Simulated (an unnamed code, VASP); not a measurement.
# SiNi2: VASP beside the unnamed code

```xyz
6
Lattice="3.8685 0.0000 0.0000 -1.9342 3.3502 0.0000 0.0000 0.0000 4.9170" Properties=species:S:1:pos:R:3 pbc="T T T"
Si   -0.0001    2.2334    3.6878
Si    1.9343    1.1168    1.2293
Ni    0.0000    0.0000    0.0000
Ni    0.0000    0.0000    2.4585
Ni    0.0001    2.2335    1.2292
Ni    1.9342    1.1167    3.6877
```

Change from the starting cell: atom 6 moved 0.15 Å; relaxed back.

Alike in both runs: functional PBEsol; k mesh 12 × 12 × 8; occupations gaussian, width 0.15 eV; no spin polarisation.

The unnamed code relaxed the structure, and its values are those at the end. VASP's run is a single point on that final structure, the one shown.

|  | VASP | unnamed code |
| --- | --- | --- |
| version | VASP 6.6.1 | unnamed code |
| potentials or method | VASP PAW PBE potentials, release 64 (Si, Ni) | scalar-relativistic, plane waves, PAW |
| plane-wave cutoff (eV) | 520 | 420 |
| valence electrons in the cell | 48 | 80 |

|  | VASP | unnamed code | unnamed code less VASP |
| --- | --- | --- | --- |
| gap on the k mesh at the Fermi level (eV) | none | none | - |
| pressure (GPa) | 0.2 | 0.0 | -0.20 |

VASP's potentials were made for PBE, not for PBEsol. A gap of «none» marks a metal or a gap that the smearing closes. VASP's potentials hold 48 valence electrons a cell and the unnamed code's 80, so a difference there can come from the potentials and not from the codes. The unnamed code's warnings: stress scf threshold loose.

Time and hardware:

- unnamed code: 189 s of wall time on 2 threads of an Intel Xeon 6975P-C (Granite Rapids), started by `dft run input.yaml --threads 2 --pin off --max-ram 5120MiB --backend cpu --events-out ev --progress --plain --runs-dir out`.

Each time is that of a single run on a shared host, so it is rough. The unnamed code's time covers its whole relaxation, of 5 steps. The unnamed code was a development build. These times show the scale of the cost.
